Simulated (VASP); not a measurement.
Here is a VASP 6.6.1 calculation.

Contents of INCAR:

```
  ALGO = Normal
  EDIFF = 1E-6
  ENCUT = 500
  GGA = PE
  GGA_COMPAT = F
  ISIF = 2
  ISMEAR = 0
  LASPH = T
  LCHARG = F
  LREAL = F
  LWAVE = F
  NBANDS = 38
  NELM = 120
  PREC = Accurate
  SIGMA = 0.1
```

The input KPOINTS:

```
k-points
0
Gamma
  3 3 2
```

The input POSCAR:

```
SiSbS3
1.0
    6.4917568922      0.0000000000      0.0000000000
   -3.2458784461      5.6220263838      0.0000000000
    0.0000000000      0.0000000000      7.8244148640
Si Sb S
2 2 6
Direct
    0.0000000000      0.0000000000      0.8532752062
    0.0000000000      0.0000000000      0.1467247938
    0.6666666667      0.3333333333      0.9549215791
    0.3333333333      0.6666666667      0.0450784209
    0.6961424586      0.0208864884      0.7643836981
    0.3247440298      0.3038575414      0.7643836981
    0.9791135116      0.6752559702      0.7643836981
    0.3038575414      0.9791135116      0.2356163019
    0.0208864884      0.3247440298      0.2356163019
    0.6752559702      0.6961424586      0.2356163019
```

Potentials or basis: VASP PAW PBE potentials, release 64 (Si, Sb, S).

The run is started by

```console
$ cat potpaw_PBE.64/Si/POTCAR potpaw_PBE.64/Sb/POTCAR potpaw_PBE.64/S/POTCAR > POTCAR
$ mpirun -np 1 vasp_std > vasp.out
```

Problem. What does it give for the largest force?

Solution. 0.030 eV/Å.

Problem. What does it give for the band gap on the k mesh?

Solution. 1.46 eV (least direct gap 1.80 eV).

Stress tensor (GPa, compression positive):
```
-0.16  0.00  0.00
 0.00 -0.16  0.00
 0.00  0.00 -0.01
```

Caveat: spin-orbit coupling is left out, which moves the levels of the heavy elements; this functional lacks dispersion, which binds layers or chains, so the pressure and a relaxed spacing across them are unreliable. A k mesh can miss the band edges.

The PBE single point behind this (10 atoms in its input) took 94 s of wall time on one MPI rank of Intel Xeon 8481C. The host was shared with other jobs, which can slow a run.
